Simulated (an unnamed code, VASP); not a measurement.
## Two plane-wave programs on ZnCd2SeS2

```
Zn Cd Se S
1.0
     5.31144    0.00000    0.00000
    -2.65572    4.59984    0.00000
     0.00000    0.00000    4.96985
Zn Cd Se S
1 2 1 2
Direct
  0.00000 0.00000 0.00000
  0.33333 0.66667 0.00000
  0.66667 0.33333 0.00000
  0.00000 0.00000 0.50000
  0.33333 0.66667 0.50000
  0.66667 0.33333 0.50000
```

Alike in both runs: functional PBE; k mesh 3 × 3 × 2; occupations gaussian, width 0.15 eV; no spin polarisation.

The unnamed code relaxed the structure, and its values are those at the end. VASP's run is a single point on that final structure, the one shown.

```csv
,VASP,unnamed code
version,VASP 6.6.1,unnamed code
potentials or method,"VASP PAW PBE potentials, release 64 (Zn, Cd, Se, S)","scalar-relativistic, plane waves, PAW"
plane-wave cutoff (eV),500,420
valence electrons in the cell,54,80
```

```csv
,VASP,unnamed code,unnamed code less VASP
gap on the k mesh at the Fermi level (eV),none,none,-
pressure (GPa),0.7,0.4,-0.31
```

A gap of «none» marks a metal or a gap that the smearing closes. VASP's potentials hold 54 valence electrons a cell and the unnamed code's 80, so a difference there can come from the potentials and not from the codes.

The k mesh is coarse, so the values compare programs but aren't converged.

Time and hardware:

|  | unnamed code | VASP |
| --- | --- | --- |
| wall time | 49 s | not given |
| run on | 1 thread | 1 core |
| processor | Intel Xeon Platinum 8488C (Sapphire Rapids) | AMD EPYC 7R13 |
| launch command | `dft run input.yaml --threads 1 --pin off --max-ram 2560MiB --backend cpu --events-out ev --progress --plain --runs-dir out` | `mpirun -np 1 vasp_std > vasp.out` |

Each run was timed once on a shared host, so it is rough. The unnamed code's time covers its whole relaxation, of 17 steps. The unnamed code was a development build.
